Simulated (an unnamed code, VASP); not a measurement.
**One calculation of Al3Ni, two programs**

```
Al Ni
1.0
     6.59676    0.00000    0.00000
     0.00000    7.30775    0.00000
     0.00000    0.00000    4.75148
Al Ni
12 4
Direct
  0.00996 0.25000 0.91577
  0.17067 0.44302 0.36689
  0.17067 0.05698 0.36689
  0.32933 0.55698 0.86689
  0.67067 0.44302 0.13311
  0.82933 0.94302 0.63311
  0.67067 0.05698 0.13311
  0.82933 0.55698 0.63311
  0.32933 0.94302 0.86689
  0.50996 0.25000 0.58423
  0.99004 0.75000 0.08423
  0.49004 0.75000 0.41577
  0.87022 0.25000 0.44317
  0.37022 0.25000 0.05683
  0.12978 0.75000 0.55683
  0.62978 0.75000 0.94317
```

Alike in both runs: functional r2SCAN; k mesh 6 × 6 × 8; occupations gaussian, width 0.1 eV; no spin polarisation.

The unnamed code relaxed the structure, and its values are those at the end. VASP's run is a single point on that final structure, the one shown.

```csv
,VASP,unnamed code
version,VASP 6.6.1,unnamed code
potentials or method,"VASP PAW PBE potentials, release 64 (Al, Ni)","scalar-relativistic, plane waves, PAW"
plane-wave cutoff (eV),660,500
valence electrons in the cell,76,108
```

|  | VASP | unnamed code | unnamed code less VASP |
| --- | --- | --- | --- |
| gap on the k mesh at the Fermi level (eV) | none | none | - |
| pressure (GPa) | -0.3 | 0.0 | +0.30 |
| rms of the force components (eV/Å) | 0.004 | 0.003 | -0.0018 |

VASP's potentials were made for PBE, not for r2SCAN. A gap of «none» marks a metal or a gap that the smearing closes. VASP's potentials hold 76 valence electrons a cell and the unnamed code's 108, so a difference there can come from the potentials and not from the codes.

Time and hardware:

|  | unnamed code | VASP |
| --- | --- | --- |
| wall time | 14 min | not given |
| run on | 1 thread | 4 cores (one MPI rank each) |
| processor | Arm Neoverse V2 | AMD EPYC 9755 |
| launch command | `dft run input.yaml --threads 1 --pin off --max-ram 3072MiB --backend cpu --events-out ev --progress --plain --runs-dir out` | `mpirun -np 4 vasp_std > vasp.out` |

Each run was timed once on a shared host, so it is rough. The unnamed code's time covers its whole relaxation, of 5 steps. The unnamed code was a development build.
